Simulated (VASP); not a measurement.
# SiC (F-43m) in VASP: single point with PBE

Aim: the single point of SiC with PBE.

Everything below comes from runs of VASP 6.6.1. Logs are shortened: lines on timing, memory, paths and dates and some standing lists are left out, and cuts for length are marked.

### 1 The cell of the first run

Symmetry: F-43m, No. 216, cubic system. The conventional cell has a = 4.353 Å, b = 4.353 Å, c = 4.353 Å, α = 90.00°, β = 90.00°, γ = 90.00°. Si (site symmetry -43m) has 4 C at 1.88 Å within 2.5 Å. C (site symmetry -43m) has 4 Si at 1.88 Å within 2.5 Å.

### 2 Single point, PBE

The input, INCAR:

```
  PREC = Accurate
  ENCUT = 600
  EDIFF = 1E-6
  ISMEAR = 0
  SIGMA = 0.02
  LREAL = F
  LASPH = T
  NELM = 120
  ALGO = Normal
  ISIF = 2
  LWAVE = F
  LCHARG = F
  GGA = PE
  NBANDS = 11
  GGA_COMPAT = F
```

The input, KPOINTS:

```
regular mesh
0
Gamma
  12 12 12
```

The input, POSCAR:

```
SiC
1.0
    0.0000000000      2.1762563143      2.1762563143
    2.1762563143      0.0000000000      2.1762563143
    2.1762563143      2.1762563143      0.0000000000
Si C
1 1
Direct
    0.0000000000      0.0000000000      0.0000000000
    0.2500000000      0.2500000000      0.2500000000
```

Potentials or basis: VASP PAW PBE potentials, release 64 (Si, C).

Started as:

```sh
cat potpaw_PBE.64/Si/POTCAR potpaw_PBE.64/C/POTCAR > POTCAR
mpirun -np 1 vasp_std > vasp.out
```

OUTCAR:

```text
PREC = Accurate
   ENCUT = 600
   EDIFF = 1E-6
   ISMEAR = 0
   LREAL = F
   LASPH = T
   NELM = 120
   ISIF = 2
   GGA = PE

 ion  position               nearest neighbor table
   1  0.000  0.000  0.000-   2 1.88   2 1.88   2 1.88   2 1.88
   2  0.250  0.250  0.250-   1 1.88   1 1.88   1 1.88   1 1.88

  LATTYP: Found a face centered cubic cell.
 ALAT       =     4.3525126286

  Lattice vectors:

 A1 = (   0.0000000000,   2.1762563143,   2.1762563143)
 A2 = (   2.1762563143,   0.0000000000,   2.1762563143)
 A3 = (   2.1762563143,   2.1762563143,   0.0000000000)

Analysis of symmetry for initial positions (statically):
=====================================================================
 Subroutine PRICEL returns:
 Original cell was already a primitive cell.

 Routine SETGRP: Setting up the symmetry group for a
 face centered cubic supercell.

 Subroutine GETGRP returns: Found 24 space group operations
 (whereof 24 operations were pure point group operations)
 out of a pool of 48 trial point group operations.

The static configuration has the point symmetry T_d .

Analysis of symmetry for dynamics (positions and initial velocities):
=====================================================================
 Subroutine PRICEL returns:
 Original cell was already a primitive cell.

 Routine SETGRP: Setting up the symmetry group for a
 face centered cubic supercell.

 Subroutine GETGRP returns: Found 24 space group operations
 (whereof 24 operations were pure point group operations)
 out of a pool of 48 trial point group operations.

The dynamic configuration has the point symmetry T_d .

 Subroutine INISYM returns: Found 24 space group operations
 (whereof 24 operations are pure point group operations),
 and found     1 'primitive' translations

----------------------------------------------------------------------------------------

                                     Primitive cell

  volume of cell :      20.6139

  direct lattice vectors                    reciprocal lattice vectors
     0.000000000  2.176256314  2.176256314    -0.229752349  0.229752349  0.229752349
     2.176256314  0.000000000  2.176256314     0.229752349 -0.229752349  0.229752349
     2.176256314  2.176256314  0.000000000     0.229752349  0.229752349 -0.229752349

  length of vectors
     3.077691195  3.077691195  3.077691195     0.397942741  0.397942741  0.397942741

  position of ions in fractional coordinates (direct lattice)
     0.000000000  0.000000000  0.000000000
     0.250000000  0.250000000  0.250000000

  ion indices of the primitive-cell ions
   primitive index   ion index
                 1           1
                 2           2

----------------------------------------------------------------------------------------

 KPOINTS: regular mesh

Automatic generation of k-mesh.
 Grid dimensions read from file:
 generate k-points for:   12   12   12

 Generating k-lattice:

  Cartesian coordinates                     Fractional coordinates (reciprocal lattice)
    -0.019146029  0.019146029  0.019146029     0.083333333  0.000000000  0.000000000
     0.019146029 -0.019146029  0.019146029     0.000000000  0.083333333  0.000000000
     0.019146029  0.019146029 -0.019146029     0.000000000  0.000000000  0.083333333

  Length of vectors
     0.033161895  0.033161895  0.033161895

  Shift w.r.t. Gamma in fractional coordinates (k-lattice)
     0.000000000  0.000000000  0.000000000

 Subroutine IBZKPT returns following result:
 ===========================================

 Found     72 irreducible k-points:

 Following reciprocal coordinates:
            Coordinates               Weight
  0.000000  0.000000  0.000000      1.000000
  0.083333  0.000000  0.000000      8.000000
  0.166667  0.000000  0.000000      8.000000
  0.250000  0.000000  0.000000      8.000000
  0.333333  0.000000  0.000000      8.000000
  0.416667  0.000000  0.000000      8.000000
[... 16 lines left out ...]
  0.500000  0.166667  0.000000     24.000000
 -0.416667  0.166667  0.000000     24.000000
 [... further k-points ...]
   k-points           NKPTS =     72   k-points in BZ     NKDIM =     72   number of bands    NBANDS=     11
   number of dos      NEDOS =    301   number of ions     NIONS =      2
   total plane-waves  NPLWV =  21952
   dimension x,y,z NGX =    28 NGY =   28 NGZ =   28
   dimension x,y,z NGXF=    56 NGYF=   56 NGZF=   56
   ions per type =               1   1
   NGX,Y,Z   is equivalent  to a cutoff of  15.12, 15.12, 15.12 a.u.
   NGXF,Y,Z  is equivalent  to a cutoff of  30.25, 30.25, 30.25 a.u.
 SYSTEM =  unknown system
   PREC   = accura    normal or accurate (medium, high low for compatibility)
   ISTART =      0    job   : 0-new  1-cont  2-samecut
   ICHARG =      2    charge: 1-file 2-atom 10-const
   ISPIN  =      1    spin polarized calculation?
   LNONCOLLINEAR =      F non collinear calculations
   LSORBIT =      F    spin-orbit coupling
   LASPH  =      T    aspherical Exc in radial PAW
   ENCUT  =  600.0 eV  44.10 Ry    6.64 a.u.   6.15  6.15  6.15*2*pi/ulx,y,z
   NELM   =    120;   NELMIN=  2; NELMDL= -5     # of ELM steps
   EDIFF  = 0.1E-05   stopping-criterion for ELM
   LREAL  =      F    real-space projection
   EDIFFG = 0.1E-04   stopping-criterion for IOM
   NSW    =      0    number of steps for IOM
   IBRION =     -1    ionic relax: 0-MD 1-quasi-New 2-CG
   NFREE  =      0    steps in history (QN), initial steepest desc. (CG)
   ISIF   =      2    stress and relaxation
   ISYM   =      2    0-nonsym 1-usesym 2-fastsym
   POTIM  = 0.5000    time-step for ionic-motion
   TEBEG  =    0.0;   TEEND  =   0.0 temperature during run
   PSTRESS=    0.0 pullay stress
   NELECT =       8.0000    total number of electrons
   NUPDOWN=      -1.0000    fix difference up-down
   EMIN   =  10.00;   EMAX   =-10.00  energy-range for DOS
   EFERMI =   0.00;   METHOD = LEGACY
   ISMEAR =     0;   SIGMA  =   0.02  broadening in eV -4-tet -1-fermi 0-gaus
   EFERMI_NEDOS =   21; number of points for ismear=-14 and -15
   IALGO  =     38    algorithm
   IMIX   =      4    mixing-type and parameters
     AMIX     =   0.40;   BMIX     =  1.00
     AMIX_MAG =   1.60;   BMIX_MAG =  1.00
  volume/ion in A,a.u.               =      10.31        69.55
  Fermi-wavevector in a.u.,A,eV,Ry     =   1.194130  2.256578 19.401165  1.425945
  Thomas-Fermi vector in A             =   2.330127
   LORBIT       =      0    0 simple, 1 ext, 2 COOP (PROOUT), +10 PAW based schemes
   GGA     = PE    functional components
   LHFCALC =     F    Hartree Fock is set to
   AEXX    =    0.0000 exact exchange contribution
   IVDW    =     0    specifies the selected vdW correction
   LEPSILON=     F    determine dielectric tensor
   LRPA    =     F    only Hartree local field effects (RPA)
 non-spin polarized calculation
 Gauss-broadening in eV      SIGMA  =   0.02
  energy-cutoff  :      600.00
  volume of cell :       20.61
 maximum number of plane-waves:       701
 NGX is ok and might be reduce to    28

 number of electron       8.0000000 magnetization

 Free energy of the ion-electron system (eV)
  ---------------------------------------------------
  ext. energy  EPLUGINS =         0.00000000
  ---------------------------------------------------
  free energy    TOTEN  =       -15.05745698 eV

  energy without entropy =      -15.05745698  energy(sigma->0) =      -15.05745698

 E-fermi :   8.3096     XC(G=0): -11.3728

 val. band max:        8.1485673021   @ k =   0.0000   0.0000   0.0000
 cond. band min:       9.5024651520   @ k =   0.5000   0.5000   0.0000
 fundamental gap:      1.3538978500
 Fermi energy:         8.3096005016

 k-point     1 :       0.0000    0.0000    0.0000
  band No.  band energies     occupation
      1      -7.2842      2.00000
      2       8.1486      2.00000
      3       8.1486      2.00000
      4       8.1486      2.00000
      5      14.4264      0.00000
      6      15.4831      0.00000
      7      15.4831      0.00000
      8      15.4831      0.00000
      9      22.6782      0.00000
     10      22.6782      0.00000
     11      24.6885      0.00000

 k-point     2 :       0.0833    0.0000    0.0000
  band No.  band energies     occupation
      1      -7.1480      2.00000
      2       7.4218      2.00000
      3       8.0537      2.00000
      4       8.0537      2.00000
      5      14.6626      0.00000
      6      15.6394      0.00000
      7      15.6593      0.00000
      8      15.6593      0.00000
      9      21.9316      0.00000
     10      21.9316      0.00000
     11      24.5918      0.00000

 k-point     3 :       0.1667    0.0000    0.0000
  band No.  band energies     occupation
      1      -6.7433      2.00000
      2       5.7762      2.00000
      3       7.8187      2.00000
      4       7.8187      2.00000
      5      14.5268      0.00000
      6      16.0017      0.00000
      7      16.0017      0.00000
      8      16.5371      0.00000
      9      21.1411      0.00000
     10      21.1411      0.00000
     11      23.8464      0.00000

 k-point     4 :       0.2500    0.0000    0.0000
  band No.  band energies     occupation
      1      -6.0849      2.00000
      2       3.8509      2.00000
      3       7.5425      2.00000
      4       7.5425      2.00000
      5      14.1723      0.00000
      6      16.0817      0.00000
      7      16.0817      0.00000
      8      17.5348      0.00000
      9      21.2881      0.00000
     10      21.2881      0.00000
     11      23.3237      0.00000
[... 239 lines left out ...]
 k-point    22 :       0.4167    0.1667    0.0000
  band No.  band energies     occupation
      1      -4.4449      2.00000
      2       1.6902      2.00000
      3       5.8319      2.00000
      4       6.3138      2.00000
      5      12.9437      0.00000
      6      16.0895      0.00000
      7      17.4685      0.00000
      8      17.6729      0.00000
      9      21.6578      0.00000
     10      25.4871      0.00000
     11      26.1038      0.00000

 k-point    23 :       0.5000    0.1667    0.0000
  band No.  band energies     occupation
      1      -3.5622      2.00000
      2       0.3634      2.00000
      3       5.3730      2.00000
      4       6.3954      2.00000
      5      12.9987      0.00000
      6      16.0039      0.00000
      7      17.0309      0.00000
      8      18.8261      0.00000
      9      22.1426      0.00000
     10      25.4958      0.00000
     11      26.4046      0.00000

 k-point    24 :      -0.4167    0.1667    0.0000
  band No.  band energies     occupation
      1      -3.3807      2.00000
      2       0.1229      2.00000
      3       5.0585      2.00000
      4       6.6355      2.00000
      5      13.3072      0.00000
      6      15.9111      0.00000
      7      16.7117      0.00000
      8      19.3621      0.00000
      9      22.8767      0.00000
     10      23.5827      0.00000
     11      26.3588      0.00000

 [... further k-points ...]

------------------------ aborting loop because EDIFF is reached ----------------------------------------

  FORCE on cell =-STRESS in cart. coord.  units (eV):
  Direction    XX          YY          ZZ          XY          YZ          ZX
  --------------------------------------------------------------------------------------
  -------------------------------------------------------------------------------------
  Total        0.5055081      0.5055081      0.5055081      0.0000000      0.0000000      0.0000000
  in kB       39.2896889     39.2896889     39.2896889      0.0000000      0.0000000      0.0000000
  external PRESSURE =      39.2896889 kB  Pullay stress =       0.0000000 kB

 VOLUME and BASIS-vectors are now :
 -----------------------------------------------------------------------------
  energy-cutoff  :      600.00
  volume of cell :       20.61
      direct lattice vectors                 reciprocal lattice vectors
     0.000000000  2.176256314  2.176256314    -0.229752349  0.229752349  0.229752349
     2.176256314  0.000000000  2.176256314     0.229752349 -0.229752349  0.229752349
     2.176256314  2.176256314  0.000000000     0.229752349  0.229752349 -0.229752349

 POSITION                                       TOTAL-FORCE (eV/Angst)
 -----------------------------------------------------------------------------------
      0.00000      0.00000      0.00000        -0.000000      0.000000     -0.000000
      1.08813      1.08813      1.08813         0.000000     -0.000000      0.000000
 -----------------------------------------------------------------------------------
    total drift:                               -0.000000     -0.000000     -0.000000

  FREE ENERGIE OF THE ION-ELECTRON SYSTEM (eV)
  ---------------------------------------------------
  free  energy   TOTEN  =       -15.0574569837 eV

  energy  without entropy=      -15.0574569837  energy(sigma->0) =      -15.05745698
```

Wall time 18 s (1 thread of Intel Xeon 8481C, shared host); peak memory 0.16 GiB.

Results:

```yaml
Free_energy: -15.0575 eV
Pressure: 3.9 GPa
Band_gap_on_the_k_mesh: 1.35 eV (least direct gap 4.55 eV)
```

Levels at points of the mesh, in eV from the valence-band top:
| k point | band 1 | band 2 | band 3 | band 4 | band 5 | band 6 | band 7 | band 8 |
| --- | --- | --- | --- | --- | --- | --- | --- | --- |
| (0.00, 0.00, 0.00) | -15.43 | 0.00 | 0.00 | 0.00 | 6.28 | 7.33 | 7.33 | 7.33 |
| (0.50, 0.00, 0.00) | -11.85 | -8.55 | -1.05 | -1.05 | 5.47 | 7.24 | 7.24 | 10.08 |
| (0.50, 0.50, 0.00) | -10.40 | -7.81 | -3.19 | -3.19 | 1.35 | 4.34 | 14.08 | 14.08 |

Caveat: the cell stands under pressure. A k mesh can miss the band edges.
